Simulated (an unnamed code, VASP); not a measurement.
**Two plane-wave programs on PbS**

POSCAR

```
PbS
1.0
    0.0000000000      3.1247408230      3.1247408230
    3.1247408230      0.0000000000      3.1247408230
    3.1247408230      3.1247408230      0.0000000000
Pb S
1 1
Direct
    0.0000000000      0.0000000000      0.0000000000
    0.5000000000      0.5000000000      0.5000000000
```

INCAR.step1

```
  PREC = Accurate
  ENCUT = 520
  EDIFF = 1E-5
  ISMEAR = 0
  SIGMA = 0.01
  LREAL = False
  LASPH = True
  NELM = 100
  ALGO = Normal
  ISIF = 2
  LWAVE = True
  LCHARG = False
  GGA = PE
  NBANDS = 17
```

INCAR.step2

```
  PREC = Accurate
  ENCUT = 520
  EDIFF = 1E-7
  ISMEAR = 0
  SIGMA = 0.01
  LREAL = False
  LASPH = True
  NELM = 100
  ALGO = Normal
  ISIF = 2
  LWAVE = False
  LCHARG = False
  GGA = PE
  LHFCALC = True
  HFSCREEN = 0.2079
  PRECFOCK = Normal
  ISTART = 1
  NBANDS = 17
```

KPOINTS

```
regular mesh
0
Gamma
  6 6 6
```

Input for the unnamed code:

```yaml
crystal:
  lattice:
    - [0.0, 3.124740823, 3.124740823]
    - [3.124740823, 0.0, 3.124740823]
    - [3.124740823, 3.124740823, 0.0]
  atoms:
    - { symbol: Pb, position: [0.0, 0.0, 0.0] }
    - { symbol: S, position: [0.5, 0.5, 0.5] }
kpoints:
  mp_grid: { grid: [6, 6, 6] }
  band_path:
    path:
      - [0.0, 0.0, 0.0]
      - [0.5, 0.0, 0.5]
      - [0.625, 0.25, 0.625]
      - [0.375, 0.375, 0.75]
      - [0.5, 0.5, 0.5]
      - [0.5, 0.25, 0.75]
      - [0.0, 0.0, 0.5]
    npoints: 1
hamiltonian:
  xc: hse06
scf:
  occupations: { method: fixed }
  n_extra_bands: 4
output:
  forces: true
  stress: true
  eigenvalues: true
```

Change from the starting cell: hydrostatic strain +5.2%.

Alike in both runs: task single point; functional HSE06; k mesh 6 × 6 × 6; no spin polarisation.

|  | VASP | unnamed code |
| --- | --- | --- |
| version | VASP 6.6.1 | unnamed code |
| potentials or method | VASP PAW PBE potentials, release 64 (Pb_d, S) | plane waves, PAW |
| plane-wave cutoff (eV) | 520 | 420 |
| occupations | gaussian, width 0.01 eV | fixed |
| valence electrons in the cell | 20 | 20 |

|  | VASP | unnamed code | unnamed code less VASP |
| --- | --- | --- | --- |
| gap on the k mesh at the Fermi level (eV) | 1.32 | 1.32 | -0.005 |
| pressure (GPa) | -5.9 | -5.9 | +0.07 |

The unnamed code's warnings: stress exchange threshold loose, stress scf threshold loose.

Neither program's run includes spin-orbit coupling.

How long it took:

|  | unnamed code | VASP |
| --- | --- | --- |
| wall time | 71 s | not given |
| run on | 4 threads | 1 core |
| processor | Arm Neoverse N1 | virtual AMD Turin |
| launch command | `dft run input.yaml --threads 4 --pin off --max-ram 5529MiB --backend cpu --events-out ev --progress --plain --runs-dir out` | `mpirun -np 1 vasp_std > vasp.out` |

Each run was timed once on a shared host, so it is rough. A time includes anything else that the run computed. The unnamed code was a development build. These times show the scale of the cost.
